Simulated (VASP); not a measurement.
# Sr3Zn (Pm-3m) in VASP: single point with PBE

Aim: the single point of Sr3Zn with PBE.

Program: VASP 6.6.1. These are calculated values, not measurements. Logs are shortened: lines on timing, memory, paths and dates and some standing lists are left out, and cuts for length are marked.

### 1 The cell of the first run

It takes space group Pm-3m (No. 221, cubic). Conventional cell: a = 5.480 Å, b = 5.480 Å, c = 5.480 Å, α = 90.00°, β = 90.00°, γ = 90.00°. Sr (site symmetry 4/mmm) has 8 Sr at 3.87 Å and 4 Zn at 3.87 Å within 5.1 Å. Zn (site symmetry m-3m) has 12 Sr at 3.87 Å within 5.1 Å.

### 2 Single point, PBE

Input file INCAR:

```
PREC     = Accurate       # precision mode
ENCUT    = 500            # plane-wave cutoff, eV
EDIFF    = 1E-6           # SCF threshold, eV
ISMEAR   = 1              # smearing method
SIGMA    = 0.1            # smearing width, eV
LREAL    = False          # projectors in reciprocal space
LASPH    = True           # aspherical terms in the spheres
NELM     = 120            # most SCF steps
ALGO     = Normal         # electronic algorithm
ISIF     = 2              # what is computed and relaxed
LWAVE    = False          # write WAVECAR
LCHARG   = False          # write CHGCAR
GGA      = PE             # functional
NBANDS   = 29             # bands
GGA_COMPAT= False
```

Input file KPOINTS:

```
regular mesh
0
Gamma
  4 4 4
```

Input file POSCAR:

```
Sr3Zn
1.0
    5.4799420000      0.0000000000      0.0000000000
    0.0000000000      5.4799420000      0.0000000000
    0.0000000000      0.0000000000      5.4799420000
Sr Zn
3 1
Direct
    0.5000000000      0.0000000000      0.5000000000
    0.5000000000      0.5000000000      0.0000000000
    0.0000000000      0.5000000000      0.5000000000
    0.0000000000      0.0000000000      0.0000000000
```

Potentials or basis: VASP PAW PBE potentials, release 64 (Sr_sv, Zn).

Launch:

```
$ cat potpaw_PBE.64/Sr_sv/POTCAR potpaw_PBE.64/Zn/POTCAR > POTCAR
$ mpirun -np 1 vasp_std > vasp.out
```

OUTCAR:

```text
PREC = Accurate
   ENCUT = 500
   EDIFF = 1E-6
   ISMEAR = 1
   LREAL = False
   LASPH = True
   NELM = 120
   ISIF = 2
   GGA = PE

 ion  position               nearest neighbor table
   1  0.500  0.000  0.500-   2 3.87   3 3.87   4 3.87   2 3.87   4 3.87   2 3.87   3 3.87   2 3.87
                             3 3.87   4 3.87   4 3.87   3 3.87
   2  0.500  0.500  0.000-   1 3.87   3 3.87   4 3.87   1 3.87   3 3.87   1 3.87   4 3.87   1 3.87
                             3 3.87   4 3.87   3 3.87   4 3.87
   3  0.000  0.500  0.500-   1 3.87   2 3.87   4 3.87   2 3.87   4 3.87   1 3.87   4 3.87   4 3.87
                             1 3.87   2 3.87   2 3.87   1 3.87
   4  0.000  0.000  0.000-   1 3.87   2 3.87   3 3.87   1 3.87   3 3.87   2 3.87   3 3.87   3 3.87
                             1 3.87   2 3.87   1 3.87   2 3.87

  LATTYP: Found a simple cubic cell.
 ALAT       =     5.4799420000

  Lattice vectors:

 A1 = (   5.4799420000,   0.0000000000,   0.0000000000)
 A2 = (   0.0000000000,   5.4799420000,   0.0000000000)
 A3 = (   0.0000000000,   0.0000000000,   5.4799420000)

Analysis of symmetry for initial positions (statically):
=====================================================================
 Subroutine PRICEL returns:
 Original cell was already a primitive cell.

 Routine SETGRP: Setting up the symmetry group for a
 simple cubic supercell.

 Subroutine GETGRP returns: Found 48 space group operations
 (whereof 48 operations were pure point group operations)
 out of a pool of 48 trial point group operations.

The static configuration has the point symmetry O_h .

Analysis of symmetry for dynamics (positions and initial velocities):
=====================================================================
 Subroutine PRICEL returns:
 Original cell was already a primitive cell.

 Routine SETGRP: Setting up the symmetry group for a
 simple cubic supercell.

 Subroutine GETGRP returns: Found 48 space group operations
 (whereof 48 operations were pure point group operations)
 out of a pool of 48 trial point group operations.

The dynamic configuration has the point symmetry O_h .

 Subroutine INISYM returns: Found 48 space group operations
 (whereof 48 operations are pure point group operations),
 and found     1 'primitive' translations

----------------------------------------------------------------------------------------

                                     Primitive cell

  volume of cell :     164.5614

  direct lattice vectors                    reciprocal lattice vectors
     5.479942000  0.000000000  0.000000000     0.182483683  0.000000000  0.000000000
     0.000000000  5.479942000  0.000000000     0.000000000  0.182483683  0.000000000
     0.000000000  0.000000000  5.479942000     0.000000000  0.000000000  0.182483683

  length of vectors
     5.479942000  5.479942000  5.479942000     0.182483683  0.182483683  0.182483683

  position of ions in fractional coordinates (direct lattice)
     0.500000000  0.000000000  0.500000000
     0.500000000  0.500000000  0.000000000
     0.000000000  0.500000000  0.500000000
     0.000000000  0.000000000  0.000000000

  ion indices of the primitive-cell ions
   primitive index   ion index
                 1           1
                 2           2
                 3           3
                 4           4

----------------------------------------------------------------------------------------

 KPOINTS: regular mesh

Automatic generation of k-mesh.
 Grid dimensions read from file:
 generate k-points for:    4    4    4

 Generating k-lattice:

  Cartesian coordinates                     Fractional coordinates (reciprocal lattice)
     0.045620921  0.000000000  0.000000000     0.250000000  0.000000000  0.000000000
     0.000000000  0.045620921  0.000000000     0.000000000  0.250000000  0.000000000
     0.000000000  0.000000000  0.045620921     0.000000000  0.000000000  0.250000000

  Length of vectors
     0.045620921  0.045620921  0.045620921

  Shift w.r.t. Gamma in fractional coordinates (k-lattice)
     0.000000000  0.000000000  0.000000000

 Subroutine IBZKPT returns following result:
 ===========================================

 Found     10 irreducible k-points:

 Following reciprocal coordinates:
            Coordinates               Weight
  0.000000  0.000000  0.000000      1.000000
  0.250000  0.000000  0.000000      6.000000
  0.500000  0.000000  0.000000      3.000000
  0.250000  0.250000  0.000000     12.000000
  0.500000  0.250000  0.000000     12.000000
  0.500000  0.500000  0.000000      3.000000
  0.250000  0.250000  0.250000      8.000000
  0.500000  0.250000  0.250000     12.000000
  0.500000  0.500000  0.250000      6.000000
  0.500000  0.500000  0.500000      1.000000
   k-points           NKPTS =     10   k-points in BZ     NKDIM =     10   number of bands    NBANDS=     29
   number of dos      NEDOS =    301   number of ions     NIONS =      4
   total plane-waves  NPLWV =  64000
   dimension x,y,z NGX =    40 NGY =   40 NGZ =   40
   dimension x,y,z NGXF=    80 NGYF=   80 NGZF=   80
   ions per type =               3   1
   NGX,Y,Z   is equivalent  to a cutoff of  12.13, 12.13, 12.13 a.u.
   NGXF,Y,Z  is equivalent  to a cutoff of  24.27, 24.27, 24.27 a.u.
 SYSTEM =  unknown system
   PREC   = accura    normal or accurate (medium, high low for compatibility)
   ISTART =      0    job   : 0-new  1-cont  2-samecut
   ICHARG =      2    charge: 1-file 2-atom 10-const
   ISPIN  =      1    spin polarized calculation?
   LNONCOLLINEAR =      F non collinear calculations
   LSORBIT =      F    spin-orbit coupling
   LASPH  =      T    aspherical Exc in radial PAW
   ENCUT  =  500.0 eV  36.75 Ry    6.06 a.u.   9.99  9.99  9.99*2*pi/ulx,y,z
   NELM   =    120;   NELMIN=  2; NELMDL= -5     # of ELM steps
   EDIFF  = 0.1E-05   stopping-criterion for ELM
   LREAL  =      F    real-space projection
   EDIFFG = 0.1E-04   stopping-criterion for IOM
   NSW    =      0    number of steps for IOM
   IBRION =     -1    ionic relax: 0-MD 1-quasi-New 2-CG
   NFREE  =      0    steps in history (QN), initial steepest desc. (CG)
   ISIF   =      2    stress and relaxation
   ISYM   =      2    0-nonsym 1-usesym 2-fastsym
   POTIM  = 0.5000    time-step for ionic-motion
   TEBEG  =    0.0;   TEEND  =   0.0 temperature during run
   PSTRESS=    0.0 pullay stress
   NELECT =      42.0000    total number of electrons
   NUPDOWN=      -1.0000    fix difference up-down
   EMIN   =  10.00;   EMAX   =-10.00  energy-range for DOS
   EFERMI =   0.00;   METHOD = LEGACY
   ISMEAR =     1;   SIGMA  =   0.10  broadening in eV -4-tet -1-fermi 0-gaus
   EFERMI_NEDOS =   21; number of points for ismear=-14 and -15
   IALGO  =     38    algorithm
   IMIX   =      4    mixing-type and parameters
     AMIX     =   0.40;   BMIX     =  1.00
     AMIX_MAG =   1.60;   BMIX_MAG =  1.00
  volume/ion in A,a.u.               =      41.14       277.63
  Fermi-wavevector in a.u.,A,eV,Ry     =   1.038441  1.962370 14.671984  1.078360
  Thomas-Fermi vector in A             =   2.172926
   LORBIT       =      0    0 simple, 1 ext, 2 COOP (PROOUT), +10 PAW based schemes
   GGA     = PE    functional components
   LHFCALC =     F    Hartree Fock is set to
   AEXX    =    0.0000 exact exchange contribution
   IVDW    =     0    specifies the selected vdW correction
   LEPSILON=     F    determine dielectric tensor
   LRPA    =     F    only Hartree local field effects (RPA)
 non-spin polarized calculation
 Methfessel and Paxton  Order N= 1 SIGMA  =   0.10
  energy-cutoff  :      500.00
  volume of cell :      164.56
 maximum number of plane-waves:      4224
 NGX is ok and might be reduce to    40

 number of electron      41.9999970 magnetization

 Free energy of the ion-electron system (eV)
  ---------------------------------------------------
  ext. energy  EPLUGINS =         0.00000000
  ---------------------------------------------------
  free energy    TOTEN  =        -5.71112075 eV

  energy without entropy =       -5.69968249  energy(sigma->0) =       -5.70730799

 E-fermi :   1.8677     XC(G=0):  -8.0574

 val. band max:        1.8621170287   @ k =   0.5000   0.2500   0.2500
 cond. band min:       1.8690009334   @ k =   0.5000   0.2500   0.2500
 fundamental gap:      0.0068839047
 Fermi energy:         1.8676548936

 k-point     1 :       0.0000    0.0000    0.0000
  band No.  band energies     occupation
      1     -34.5403      2.00000
      2     -34.4900      2.00000
      3     -34.4900      2.00000
      4     -16.6951      2.00000
      5     -16.6951      2.00000
      6     -16.6951      2.00000
[... 21 lines left out ...]
     28       4.4897      0.00000
     29       5.5451      0.00000

 k-point     2 :       0.2500    0.0000    0.0000
  band No.  band energies     occupation
      1     -34.5338      2.00000
      2     -34.4964      2.00000
      3     -34.4899      2.00000
      4     -16.6685      2.00000
      5     -16.6685      2.00000
      6     -16.6527      2.00000
[... 21 lines left out ...]
     28       4.4246      0.00000
     29       5.0906      0.00000

 k-point     3 :       0.5000    0.0000    0.0000
  band No.  band energies     occupation
      1     -34.5235      2.00000
      2     -34.5067      2.00000
      3     -34.4899      2.00000
      4     -16.6321      2.00000
      5     -16.6321      2.00000
      6     -16.5602      2.00000
[... 21 lines left out ...]
     28       4.3144      0.00000
     29       4.6329      0.00000

 k-point     4 :       0.2500    0.2500    0.0000
  band No.  band energies     occupation
      1     -34.5282      2.00000
      2     -34.4983      2.00000
      3     -34.4936      2.00000
      4     -16.6848      2.00000
      5     -16.6402      2.00000
      6     -16.5931      2.00000
[... 149 lines left out ...]
     28       4.8242      0.00000
     29       5.0579      0.00000

 k-point     9 :       0.5000    0.5000    0.2500
  band No.  band energies     occupation
      1     -34.5065      2.00000
      2     -34.5065      2.00000
      3     -34.5065      2.00000
      4     -16.7529      2.00000
      5     -16.6708      2.00000
      6     -16.6273      2.00000
[... 21 lines left out ...]
     28       4.6496      0.00000
     29       4.8517      0.00000

 k-point    10 :       0.5000    0.5000    0.5000
  band No.  band energies     occupation
      1     -34.5065      2.00000
      2     -34.5065      2.00000
      3     -34.5065      2.00000
      4     -16.8074      2.00000
      5     -16.6700      2.00000
      6     -16.6700      2.00000
[... 21 lines left out ...]
     28       4.3472      0.00000
     29       5.1448      0.00000

------------------------ aborting loop because EDIFF is reached ----------------------------------------

  FORCE on cell =-STRESS in cart. coord.  units (eV):
  Direction    XX          YY          ZZ          XY          YZ          ZX
  --------------------------------------------------------------------------------------
  -------------------------------------------------------------------------------------
  Total       -0.0462160     -0.0462160     -0.0462160     -0.0000000     -0.0000000     -0.0000000
  in kB       -0.4499614     -0.4499614     -0.4499614     -0.0000000     -0.0000000     -0.0000000
  external PRESSURE =      -0.4499614 kB  Pullay stress =       0.0000000 kB

 VOLUME and BASIS-vectors are now :
 -----------------------------------------------------------------------------
  energy-cutoff  :      500.00
  volume of cell :      164.56
      direct lattice vectors                 reciprocal lattice vectors
     5.479942000  0.000000000  0.000000000     0.182483683  0.000000000  0.000000000
     0.000000000  5.479942000  0.000000000     0.000000000  0.182483683  0.000000000
     0.000000000  0.000000000  5.479942000     0.000000000  0.000000000  0.182483683

 POSITION                                       TOTAL-FORCE (eV/Angst)
 -----------------------------------------------------------------------------------
      2.73997      0.00000      2.73997         0.000000      0.000000      0.000000
      2.73997      2.73997      0.00000         0.000000      0.000000      0.000000
      0.00000      2.73997      2.73997         0.000000      0.000000      0.000000
      0.00000      0.00000      0.00000         0.000000      0.000000      0.000000
 -----------------------------------------------------------------------------------
    total drift:                               -0.000000     -0.000000     -0.000000

  FREE ENERGIE OF THE ION-ELECTRON SYSTEM (eV)
  ---------------------------------------------------
  free  energy   TOTEN  =        -5.7111207479 eV

  energy  without entropy=       -5.6996824863  energy(sigma->0) =       -5.70730799
```

It took 37 s on 1 thread of Intel Xeon (Emerald Rapids), shared host; peak memory 0.25 GiB.

What came out:

```yaml
Free_energy: -5.7111 eV
Pressure: 0.0 GPa
Band_gap_on_the_k_mesh: zero (bands 21 and 22 overlap by 0.52 eV)
```
